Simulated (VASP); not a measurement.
# Ca2TaO3 (P6/mmm) in VASP: single point with PBE

Aim: the single point of Ca2TaO3 with PBE.

Program: VASP 6.6.1. These are calculated values, not measurements. Logs are shortened: lines on timing, memory, paths and dates and some standing lists are left out, and cuts for length are marked.

## 1. The cell of the first run

Symmetry: P6/mmm, No. 191, hexagonal system. The conventional cell has a = 3.665 Å, b = 3.665 Å, c = 10.221 Å, α = 90.00°, β = 90.00°, γ = 120.00°. Within 2.6 Å of Ca (site symmetry 6mm) lie 1 O at 1.98 Å. Within 4.1 Å of Ta (site symmetry 6/mmm) lie 2 Ca at 3.13 Å and 6 Ta at 3.67 Å. Within 2.6 Å of O (site symmetry 6/mmm) lie 2 Ca at 1.98 Å and 6 O at 2.12 Å. Within 2.9 Å of O (site symmetry -6m2) lie 6 O at 2.12 Å and 6 Ca at 2.90 Å.

The cell was generated, and may not be a known phase.

## 2. Single point, PBE, collinear spin

Contents of INCAR:

```
ALGO = Normal
EDIFF = 1E-6
ENCUT = 520
GGA = PE
ISIF = 2
ISMEAR = 0
ISPIN = 2
LASPH = T
LCHARG = F
LMAXMIX = 4
LORBIT = 11
LREAL = F
LWAVE = F
MAGMOM = 0 0 1 0 0 0
NBANDS = 38
NELM = 150
PREC = Accurate
SIGMA = 0.1
```

Contents of KPOINTS:

```
k-points
0
Gamma
  6 6 4
```

Contents of POSCAR:

```
Ca2TaO3
1.0
    3.6654240794      0.0000000000      0.0000000000
   -1.8327120397      3.1743503684      0.0000000000
    0.0000000000      0.0000000000     10.2210861038
Ca Ta O
2 1 3
Direct
    0.0000000000      0.0000000000      0.1934135066
    0.0000000000      0.0000000000      0.8065864934
    0.0000000000      0.0000000000      0.5000000000
    0.0000000000      0.0000000000      0.0000000000
    0.3333333333      0.6666666667      0.0000000000
    0.6666666667      0.3333333333      0.0000000000
```

Potentials or basis: VASP PAW PBE potentials, release 64 (Ca_sv, Ta_pv, O).

Run with:

```
> cat potpaw_PBE.64/Ca_sv/POTCAR potpaw_PBE.64/Ta_pv/POTCAR potpaw_PBE.64/O/POTCAR > POTCAR
> mpirun -np 1 vasp_std > vasp.out
```

OUTCAR:

```text
EDIFF = 1E-6
   ENCUT = 520
   GGA = PE
   ISIF = 2
   ISMEAR = 0
   ISPIN = 2
   LASPH = T
   LORBIT = 11
   LREAL = F
   NELM = 150
   PREC = Accurate

 ion  position               nearest neighbor table
   1  0.000  0.000  0.193-   4 1.98   3 3.13
   2  0.000  0.000  0.807-   4 1.98   3 3.13
   3  0.000  0.000  0.500-   1 3.13   2 3.13
   4  0.000  0.000  0.000-   1 1.98   2 1.98
   5  0.333  0.667  0.000-
   6  0.667  0.333  0.000-

  LATTYP: Found a hexagonal cell.
 ALAT       =     3.6654240794
 C/A-ratio  =     2.7885139297

  Lattice vectors:

 A1 = (   3.6654240794,   0.0000000000,   0.0000000000)
 A2 = (  -1.8327120397,   3.1743503684,   0.0000000000)
 A3 = (   0.0000000000,   0.0000000000,  10.2210861038)

Analysis of symmetry for initial positions (statically):
=====================================================================
 Subroutine PRICEL returns:
 Original cell was already a primitive cell.

 Routine SETGRP: Setting up the symmetry group for a
 hexagonal supercell.

 Subroutine GETGRP returns: Found 24 space group operations
 (whereof 24 operations were pure point group operations)
 out of a pool of 24 trial point group operations.

The static configuration has the point symmetry D_6h.

Analysis of symmetry for dynamics (positions and initial velocities):
=====================================================================
 Subroutine PRICEL returns:
 Original cell was already a primitive cell.

 Routine SETGRP: Setting up the symmetry group for a
 hexagonal supercell.

 Subroutine GETGRP returns: Found 24 space group operations
 (whereof 24 operations were pure point group operations)
 out of a pool of 24 trial point group operations.

The dynamic configuration has the point symmetry D_6h.

Analysis of structural, dynamic, and magnetic symmetry:
=====================================================================
 Subroutine PRICEL returns:
 Original cell was already a primitive cell.

 Routine SETGRP: Setting up the symmetry group for a
 hexagonal supercell.

 Subroutine GETGRP returns: Found 24 space group operations
 (whereof 24 operations were pure point group operations)
 out of a pool of 24 trial point group operations.

The overall configuration has the point symmetry D_6h.

 Subroutine INISYM returns: Found 24 space group operations
 (whereof 24 operations are pure point group operations),
 and found     1 'primitive' translations

----------------------------------------------------------------------------------------

                                     Primitive cell

  volume of cell :     118.9258

  direct lattice vectors                    reciprocal lattice vectors
     3.665424079  0.000000000  0.000000000     0.272819728  0.157512543  0.000000000
    -1.832712040  3.174350368  0.000000000     0.000000000  0.315025087  0.000000000
     0.000000000  0.000000000 10.221086104     0.000000000  0.000000000  0.097836961

  length of vectors
     3.665424079  3.665424079 10.221086104     0.315025087  0.315025087  0.097836961

  position of ions in fractional coordinates (direct lattice)
     0.000000000  0.000000000  0.193413507
     0.000000000  0.000000000  0.806586493
     0.000000000  0.000000000  0.500000000
     0.000000000  0.000000000  0.000000000
     0.333333333  0.666666667  0.000000000
     0.666666667  0.333333333  0.000000000

  ion indices of the primitive-cell ions
   primitive index   ion index
                 1           1
                 2           2
                 3           3
                 4           4
                 5           5
                 6           6

----------------------------------------------------------------------------------------

 KPOINTS: k-points

Automatic generation of k-mesh.
 Grid dimensions read from file:
 generate k-points for:    6    6    4

 Generating k-lattice:

  Cartesian coordinates                     Fractional coordinates (reciprocal lattice)
     0.045469955  0.026252091  0.000000000     0.166666667  0.000000000  0.000000000
     0.000000000  0.052504181  0.000000000     0.000000000  0.166666667  0.000000000
     0.000000000  0.000000000  0.024459240     0.000000000  0.000000000  0.250000000

  Length of vectors
     0.052504181  0.052504181  0.024459240

  Shift w.r.t. Gamma in fractional coordinates (k-lattice)
     0.000000000  0.000000000  0.000000000

 Subroutine IBZKPT returns following result:
 ===========================================

 Found     21 irreducible k-points:

 Following reciprocal coordinates:
            Coordinates               Weight
  0.000000  0.000000  0.000000      1.000000
  0.166667  0.000000  0.000000      6.000000
  0.333333  0.000000  0.000000      6.000000
  0.500000  0.000000  0.000000      3.000000
  0.166667  0.166667  0.000000      6.000000
  0.333333  0.166667  0.000000     12.000000
[... 13 lines left out ...]
  0.333333  0.166667  0.500000     12.000000
  0.333333  0.333333  0.500000      2.000000
   k-points           NKPTS =     21   k-points in BZ     NKDIM =     21   number of bands    NBANDS=     38
   number of dos      NEDOS =    301   number of ions     NIONS =      6
   total plane-waves  NPLWV =  62720
   dimension x,y,z NGX =    28 NGY =   28 NGZ =   80
   dimension x,y,z NGXF=    56 NGYF=   56 NGZF=  160
   ions per type =               2   1   3
   NGX,Y,Z   is equivalent  to a cutoff of  12.70, 12.70, 13.01 a.u.
   NGXF,Y,Z  is equivalent  to a cutoff of  25.40, 25.40, 26.02 a.u.
 SYSTEM =  unknown system
   PREC   = accura    normal or accurate (medium, high low for compatibility)
   ISTART =      0    job   : 0-new  1-cont  2-samecut
   ICHARG =      2    charge: 1-file 2-atom 10-const
   ISPIN  =      2    spin polarized calculation?
   LNONCOLLINEAR =      F non collinear calculations
   LSORBIT =      F    spin-orbit coupling
   LASPH  =      T    aspherical Exc in radial PAW
   ENCUT  =  520.0 eV  38.22 Ry    6.18 a.u.   6.82  6.82 19.00*2*pi/ulx,y,z
   NELM   =    150;   NELMIN=  2; NELMDL= -5     # of ELM steps
   EDIFF  = 0.1E-05   stopping-criterion for ELM
   LREAL  =      F    real-space projection
   EDIFFG = 0.1E-04   stopping-criterion for IOM
   NSW    =      0    number of steps for IOM
   IBRION =     -1    ionic relax: 0-MD 1-quasi-New 2-CG
   NFREE  =      0    steps in history (QN), initial steepest desc. (CG)
   ISIF   =      2    stress and relaxation
   ISYM   =      2    0-nonsym 1-usesym 2-fastsym
   POTIM  = 0.5000    time-step for ionic-motion
   TEBEG  =    0.0;   TEEND  =   0.0 temperature during run
   PSTRESS=    0.0 pullay stress
   NELECT =      49.0000    total number of electrons
   NUPDOWN=      -1.0000    fix difference up-down
   EMIN   =  10.00;   EMAX   =-10.00  energy-range for DOS
   EFERMI =   0.00;   METHOD = LEGACY
   ISMEAR =     0;   SIGMA  =   0.10  broadening in eV -4-tet -1-fermi 0-gaus
   EFERMI_NEDOS =   21; number of points for ismear=-14 and -15
   IALGO  =     38    algorithm
   IMIX   =      4    mixing-type and parameters
     AMIX     =   0.40;   BMIX     =  1.00
     AMIX_MAG =   1.60;   BMIX_MAG =  1.00
  volume/ion in A,a.u.               =      19.82       133.76
  Fermi-wavevector in a.u.,A,eV,Ry     =   1.218189  2.302044 20.190847  1.483985
  Thomas-Fermi vector in A             =   2.353484
   LORBIT       =     11    0 simple, 1 ext, 2 COOP (PROOUT), +10 PAW based schemes
   GGA     = PE    functional components
   LHFCALC =     F    Hartree Fock is set to
   AEXX    =    0.0000 exact exchange contribution
   IVDW    =     0    specifies the selected vdW correction
   LEPSILON=     F    determine dielectric tensor
   LRPA    =     F    only Hartree local field effects (RPA)
 spin polarized calculation
 Gauss-broadening in eV      SIGMA  =   0.10
  energy-cutoff  :      520.00
  volume of cell :      118.93
 maximum number of plane-waves:      3237
 NGX is ok and might be reduce to    28

 number of electron      49.0000007 magnetization       1.0946463

 Free energy of the ion-electron system (eV)
  ---------------------------------------------------
  ext. energy  EPLUGINS =         0.00000000
  ---------------------------------------------------
  free energy    TOTEN  =       -26.94539418 eV

  energy without entropy =      -26.91581902  energy(sigma->0) =      -26.93060660

 E-fermi :   2.5589     XC(G=0):  -9.4172

 val. band max:        2.5270069550   @ k =   0.1667   0.0000   0.5000
 cond. band min:       2.5918642368   @ k =   0.1667   0.0000   0.0000
 fundamental gap:      0.0648572817
 Fermi energy:         2.5589140420

 spin component 1

 k-point     1 :       0.0000    0.0000    0.0000
  band No.  band energies     occupation
      1     -38.1117      1.00000
      2     -38.1035      1.00000
      3     -32.9680      1.00000
      4     -32.8164      1.00000
      5     -32.8164      1.00000
      6     -20.1844      1.00000
[... 28 lines left out ...]
     35       6.4133      0.00000
     36       6.4133      0.00000

 k-point     2 :       0.1667    0.0000    0.0000
  band No.  band energies     occupation
      1     -38.1060      1.00000
      2     -38.0979      1.00000
      3     -32.9658      1.00000
      4     -32.8356      1.00000
      5     -32.8213      1.00000
      6     -20.1005      1.00000
[... 28 lines left out ...]
     35       6.5299      0.00000
     36       6.7479      0.00000
[... 700 lines left out ...]
     35       6.7579      0.00000
     36       7.0729      0.00000

 k-point    21 :       0.3333    0.3333    0.5000
  band No.  band energies     occupation
      1     -38.0863      1.00000
      2     -38.0780      1.00000
      3     -32.9581      1.00000
      4     -32.8704      1.00000
      5     -32.8704      1.00000
      6     -19.7989      1.00000
[... 28 lines left out ...]
     35       7.0898      0.00000
     36       7.0898      0.00000
 Fermi energy:         2.5589140420

 spin component 2

 k-point     1 :       0.0000    0.0000    0.0000
  band No.  band energies     occupation
      1     -38.1057      1.00000
      2     -38.0975      1.00000
      3     -32.4424      1.00000
      4     -32.4424      1.00000
      5     -32.3994      1.00000
      6     -20.1693      1.00000
[... 28 lines left out ...]
     35       6.3700      0.00000
     36       6.3700      0.00000

 k-point     2 :       0.1667    0.0000    0.0000
  band No.  band energies     occupation
      1     -38.1000      1.00000
      2     -38.0919      1.00000
      3     -32.4612      1.00000
      4     -32.4472      1.00000
      5     -32.3971      1.00000
      6     -20.0846      1.00000
[... 28 lines left out ...]
     35       6.4891      0.00000
     36       6.7099      0.00000
[... 700 lines left out ...]
     35       6.8578      0.00000
     36       7.1649      0.00000

 k-point    21 :       0.3333    0.3333    0.5000
  band No.  band energies     occupation
      1     -38.0800      1.00000
      2     -38.0718      1.00000
      3     -32.4951      1.00000
      4     -32.4951      1.00000
      5     -32.3893      1.00000
      6     -19.7806      1.00000
[... 28 lines left out ...]
     35       7.1326      0.00000
     36       7.1326      0.00000
 [bands above 36 left out]

------------------------ aborting loop because EDIFF is reached ----------------------------------------

  FORCE on cell =-STRESS in cart. coord.  units (eV):
  Direction    XX          YY          ZZ          XY          YZ          ZX
  --------------------------------------------------------------------------------------
  -------------------------------------------------------------------------------------
  Total       -0.2267412     -0.2267412      0.5691883      0.0000000      0.0000000     -0.0000000
  in kB       -3.0546738     -3.0546738      7.6681462      0.0000000      0.0000000     -0.0000000
  external PRESSURE =       0.5195995 kB  Pullay stress =       0.0000000 kB

 VOLUME and BASIS-vectors are now :
 -----------------------------------------------------------------------------
  energy-cutoff  :      520.00
  volume of cell :      118.93
      direct lattice vectors                 reciprocal lattice vectors
     3.665424079  0.000000000  0.000000000     0.272819728  0.157512543  0.000000000
    -1.832712040  3.174350368  0.000000000     0.000000000  0.315025087  0.000000000
     0.000000000  0.000000000 10.221086104     0.000000000  0.000000000  0.097836961

 POSITION                                       TOTAL-FORCE (eV/Angst)
 -----------------------------------------------------------------------------------
      0.00000      0.00000      1.97690        -0.000000      0.000000      0.186049
      0.00000      0.00000      8.24419        -0.000000     -0.000000     -0.186049
      0.00000      0.00000      5.11054        -0.000000      0.000000      0.000000
      0.00000      0.00000      0.00000        -0.000000      0.000000      0.000000
     -0.00000      2.11623      0.00000         0.000000      0.000000      0.000000
      1.83271      1.05812      0.00000        -0.000000     -0.000000      0.000000
 -----------------------------------------------------------------------------------
    total drift:                                0.000000     -0.000000      0.000000

  FREE ENERGIE OF THE ION-ELECTRON SYSTEM (eV)
  ---------------------------------------------------
  free  energy   TOTEN  =       -26.9453941804 eV

  energy  without entropy=      -26.9158190222  energy(sigma->0) =      -26.93060660

 total charge

# of ion       s       p       d       tot
------------------------------------------
    1        2.050   5.857   0.334   8.240
    2        2.050   5.857   0.334   8.240
    3        0.328   6.014   2.043   8.385
    4        1.642   3.269   0.000   4.911
    5        1.644   3.074   0.000   4.718
    6        1.644   3.074   0.000   4.718
--------------------------------------------------
tot          9.358  27.145   2.710  39.213

 magnetization (x)

# of ion       s       p       d       tot
------------------------------------------
    1       -0.002   0.005   0.003   0.006
    2       -0.002   0.005   0.003   0.006
    3        0.025   0.020   0.671   0.717
    4        0.001   0.010   0.000   0.010
    5       -0.000  -0.005   0.000  -0.006
    6       -0.000  -0.005   0.000  -0.006
--------------------------------------------------
tot          0.021   0.031   0.677   0.728
```

It took 5.8 min on 1 thread of Intel Xeon Platinum 8259CL at 2.50GHz (Skylake/Cascade Lake), shared host; peak memory 0.38 GiB.

Results:

- Free energy: -26.9454 eV
- Pressure: 0.1 GPa
- Largest force: 0.186 eV/Å
- Net moment: 1.09 μB per cell
- Site moments: Ca +0.01; Ta +0.72; O +0.01, -0.01 (each value once) μB
- Valence electrons inside the program's atomic spheres: Ca 8.24; Ta 8.38; O 4.91, 4.72 (each value once)

Forces in eV/Å, atoms in the order of the input:
```
Ca   0.000  0.000  0.186
Ca   0.000  0.000 -0.186
Ta   0.000  0.000  0.000
O    0.000  0.000  0.000
O    0.000  0.000  0.000
O    0.000  0.000  0.000
```

Caveat: spin-orbit coupling is left out, which moves the levels of the heavy elements.
